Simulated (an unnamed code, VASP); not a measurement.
InGaAs2 in VASP and in the unnamed code

```xyz
4
Lattice="0.0000 -2.9455 -2.9455 -2.9455 0.0000 -2.9455 2.9594 2.9594 -5.9049" Properties=species:S:1:pos:R:3 pbc="T T T"
In    0.0129    0.0129   -5.9039
Ga    0.0005    0.0005   -0.0005
As   -1.5290   -1.5290   -7.3076
As    1.5399    1.5399   -7.4310
```

Alike in both runs: functional r2SCAN; k mesh 6 × 6 × 6; occupations gaussian, width 0.1 eV; no spin polarisation.

The unnamed code relaxed the structure, and its values are those at the end. VASP's run is a single point on that final structure, the one shown.

|  | VASP | unnamed code |
| --- | --- | --- |
| version | VASP 6.6.1 | unnamed code |
| potentials or method | VASP PAW PBE potentials, release 64 (In_d, Ga_d, As), cutoff 550 eV | scalar-relativistic, plane waves, PAW |
| valence electrons in the cell | 36 | 56 |

The unnamed code gave:

```
gap on the k mesh at the Fermi level (eV) : 0.12
least direct gap on the mesh (eV)         : 0.12
pressure (GPa)                            : -0.1
rms of the force components (eV/Å)        : 0.015
```

Problem. What did VASP give for the same quantities?

Solution. gap on the k mesh at the Fermi level (eV): 0.10; least direct gap on the mesh (eV): 0.10; pressure (GPa): 0.0; rms of the force components (eV/Å): 0.014.

VASP's potentials were made for PBE, not for r2SCAN. VASP's potentials hold 36 valence electrons a cell and the unnamed code's 56, so a difference there can come from the potentials and not from the codes.

Cost of the runs:

|  | VASP | unnamed code |
| --- | --- | --- |
| wall time | not given | 15 s |
| run on | 1 core | 4 threads |
| processor | Intel Xeon 8259CL | Intel Xeon 6975P-C (Granite Rapids) |
| launch command | `mpirun -np 1 vasp_std > vasp.out` | `dft run input.yaml --threads 4 --pin off --max-ram 6144MiB --backend cpu --events-out ev --progress --plain --runs-dir out` |

Each time is that of a single run on a shared host, so it is rough. The unnamed code's time covers its whole relaxation, of 5 steps. The unnamed code was a development build. These times show the scale of the cost.
